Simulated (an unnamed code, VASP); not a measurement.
## Two plane-wave programs on Ga2As

```
Ga As
1.0
     4.35120    0.00000    0.00000
    -2.17560    3.76825    0.00000
     0.00000    0.00000    4.23627
Ga As
2 1
Direct
  0.66667 0.33333 0.00000
  0.33333 0.66667 0.50000
  0.00000 0.00000 0.50000
```

Alike in both runs: functional PBE; k mesh 6 × 6 × 4; occupations gaussian, width 0.1 eV; no spin polarisation.

The unnamed code relaxed the structure, and its values are those at the end. VASP's run is a single point on that final structure, the one shown.

|  | VASP | unnamed code |
| --- | --- | --- |
| version | VASP 6.6.1 | unnamed code |
| potentials or method | VASP PAW PBE potentials, release 64 (Ga_d, As) | scalar-relativistic, plane waves, PAW |
| plane-wave cutoff (eV) | 520 | 420 |
| valence electrons in the cell | 31 | 41 |

```tsv
	VASP	unnamed code	unnamed code less VASP
gap on the k mesh at the Fermi level (eV)	none	none	-
pressure (GPa)	0.1	0.0	-0.08
```

A gap of «none» marks a metal or a gap that the smearing closes. VASP's potentials hold 31 valence electrons a cell and the unnamed code's 41, so a difference there can come from the potentials and not from the codes.

The k mesh is coarse, so the values compare programs but aren't converged.

Time and hardware:

- unnamed code: 15 s of wall time on 1 thread of an AMD EPYC 9R45 (Zen 5), started by `dft run input.yaml --threads 1 --pin off --max-ram 2560MiB --backend cpu --events-out ev --progress --plain --runs-dir out`.

Each run was timed once on a host shared with other jobs, which can slow it. The unnamed code's time covers its whole relaxation, of 10 steps. The unnamed code was a development build.
